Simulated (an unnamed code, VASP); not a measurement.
# Two plane-wave programs on CsO

Contents of INCAR:

```
SYSTEM = CsO
PREC = Accurate ; ENCUT = 520
EDIFF = 1E-7 ; ISMEAR = 0
SIGMA = 0.05 ; LREAL = .False.
LASPH = .True. ; NELM = 80
ALGO = Normal ; ISIF = 2
LWAVE = .False. ; LCHARG = .False.
NBANDS = 23
```

KPOINTS

```
regular mesh
0
Gamma
  8 8 8
  0 0 0
```

The input POSCAR:

```
CsO
1.0
   -2.0529500000      3.0542500000      3.9464250000
    2.0529500000     -3.0542500000      3.9464250000
    2.0529500000      3.0542500000     -3.9464250000
Cs O
2 2
Direct
    0.2500000000      0.2500000000      0.0000000000
    0.7500000000      0.7500000000      0.0000000000
    0.6200000000      0.0000000000      0.6200000000
    0.3800000000      0.0000000000      0.3800000000
```

Input for the unnamed code:

```yaml
crystal:
  lattice:
    - [-2.05295, 3.05425, 3.946425]
    - [2.05295, -3.05425, 3.946425]
    - [2.05295, 3.05425, -3.946425]
  atoms:
    - { symbol: Cs, position: [0.25, 0.25, 0.0] }
    - { symbol: Cs, position: [0.75, 0.75, 0.0] }
    - { symbol: O, position: [0.62, 0.0, 0.62] }
    - { symbol: O, position: [0.38, 0.0, 0.38] }
basis:
  ecutwfc: 420
kpoints:
  mp_grid: { grid: [8, 8, 8] }
hamiltonian:
  xc: lda
scf:
  occupations: { method: gaussian, width: 0.05 }
output:
  forces: true
  stress: true
  eigenvalues: true
```

Change from the starting cell: strain -0.050 along x and y, +0.050 along z, atoms carried along.

Alike in both runs: task single point; functional LDA; k mesh 8 × 8 × 8; occupations gaussian, width 0.05 eV; no spin polarisation.

|  | VASP | unnamed code |
| --- | --- | --- |
| version | VASP 6.6.1 | unnamed code |
| potentials or method | VASP PAW LDA potentials, release 64 (Cs_sv, O) | scalar-relativistic, plane waves, PAW |
| plane-wave cutoff (eV) | 520 | 420 |
| valence electrons in the cell | 30 | 30 |

The unnamed code gave:

```
gap on the k mesh at the Fermi level (eV)                     : 1.54
least direct gap on the mesh (eV)                             : 1.69
pressure (GPa)                                                : -2.0
traceless stress, the component that is largest in VASP (GPa) : -2.82
rms of the force components (eV/Å)                            : 0.110
```

Problem. What did VASP give for the same quantities?

Solution. gap on the k mesh at the Fermi level (eV): 1.51; least direct gap on the mesh (eV): 1.70; pressure (GPa): -1.5; traceless stress, the component that is largest in VASP (GPa): -3.06; rms of the force components (eV/Å): 0.145.

LDA's correlation is that of Perdew and Zunger in VASP and of Perdew and Wang (1992) in the unnamed code. Atom by atom the forces differ by 0.132 eV/Å (rms over components). One of these differences is far larger than is usual between the two programs; its cause wasn't traced.

Spin-orbit coupling is off throughout.

Cost of the runs:

|  | unnamed code | VASP |
| --- | --- | --- |
| wall time | 11 s | not given |
| run on | 1 thread | 1 core |
| processor | Arm Neoverse V2 | AMD EPYC 9R45 (Zen 5) |
| launch command | `dft run input.yaml --threads 1 --pin off --max-ram 2560MiB --backend cpu --events-out ev --progress --plain --runs-dir out` | `mpirun -np 1 vasp_std > vasp.out` |

Each run was timed once on a host shared with other jobs, which can slow it. A time includes anything else that the run computed. The unnamed code was a development build.
